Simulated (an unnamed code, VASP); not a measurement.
One calculation of Ta4C3, two programs

INCAR

```
ALGO     = Normal         # electronic algorithm
EDIFF    = 1E-6           # SCF threshold, eV
ENCUT    = 520            # plane-wave cutoff, eV
GGA      = PS             # functional
ISIF     = 2              # what is computed and relaxed
ISMEAR   = 0              # smearing method
LASPH    = T              # aspherical terms in the spheres
LCHARG   = T              # write CHGCAR
LELF     = T              # ELF
LREAL    = F              # projectors in reciprocal space
LVHAR    = T            
LWAVE    = F              # write WAVECAR
NBANDS   = 37             # bands
NELM     = 60             # most SCF steps
PREC     = Accurate       # precision mode
SIGMA    = 0.15           # smearing width, eV
```

File KPOINTS:

```
k-points
0
Gamma
  10 10 10
```

File POSCAR:

```
Ta4C3
1.0
    4.4026021986      0.0000000000      0.0110065055
    0.0000000000      4.4026021986      0.0000000000
    0.0110065055      0.0000000000      4.4026021986
Ta C
4 3
Direct
    0.0000000000      0.5000000000      0.5000000000
    0.5000000000      0.0000000000      0.5000000000
    0.5000000000      0.5000000000      0.0000000000
    0.0000000000      0.0000000000      0.0000000000
    0.5000000000      0.0000000000      0.0000000000
    0.0000000000      0.5000000000      0.0000000000
    0.0000000000      0.0000000000      0.5000000000
```

Input for the unnamed code:

```yaml
crystal:
  lattice:
    - [4.4026021986, 0.0, 0.0110065055]
    - [0.0, 4.4026021986, 0.0]
    - [0.0110065055, 0.0, 4.4026021986]
  atoms:
    - { symbol: Ta, position: [0.0, 0.5, 0.5] }
    - { symbol: Ta, position: [0.5, 0.0, 0.5] }
    - { symbol: Ta, position: [0.5, 0.5, 0.0] }
    - { symbol: Ta, position: [0.0, 0.0, 0.0] }
    - { symbol: C, position: [0.5, 0.0, 0.0] }
    - { symbol: C, position: [0.0, 0.5, 0.0] }
    - { symbol: C, position: [0.0, 0.0, 0.5] }
basis:
  ecutwfc: 420
kpoints:
  mp_grid: { grid: [10, 10, 10] }
hamiltonian:
  xc: pbesol
scf:
  occupations: { method: gaussian, width: 0.15 }
output:
  forces: true
  stress: true
  eigenvalues: true
```

Change from the starting cell: strain +0.0050 x Voigt [0, 0, 0, 0, 1, 0], atoms carried along.

Alike in both runs: task single point; functional PBEsol; k mesh 10 × 10 × 10; occupations gaussian, width 0.15 eV; no spin polarisation.

```csv
,VASP,unnamed code
version,VASP 6.6.1,unnamed code
potentials or method,"VASP PAW PBE potentials, release 64 (Ta_pv, C)","scalar-relativistic, plane waves, PAW"
plane-wave cutoff (eV),520,420
valence electrons in the cell,56,64
```

```tsv
	VASP	unnamed code	unnamed code less VASP
gap on the k mesh at the Fermi level (eV)	none	none	-
pressure (GPa)	0.7	0.0	-0.69
traceless stress, the component that is largest in VASP (GPa)	-0.60	-0.60	-0.003
```

VASP's potentials were made for PBE, not for PBEsol. A gap of «none» marks a metal or a gap that the smearing closes. The functional is the same, so the differences come from potentials, cutoffs and numerics. VASP's potentials hold 56 valence electrons a cell and the unnamed code's 64, so a difference there can come from the potentials and not from the codes.

Neither program's run includes spin-orbit coupling.

Run times:

- unnamed code: 24 s of wall time on 2 threads of an Intel Xeon Platinum 8259CL (Skylake/Cascade Lake), started by `dft run input.yaml --threads 2 --pin off --max-ram 5120MiB --backend cpu --events-out ev --progress --plain --runs-dir out`.

Each run was timed once on a host shared with other jobs, which can slow it. A run may also have computed things that aren't shown. The unnamed code was a development build.
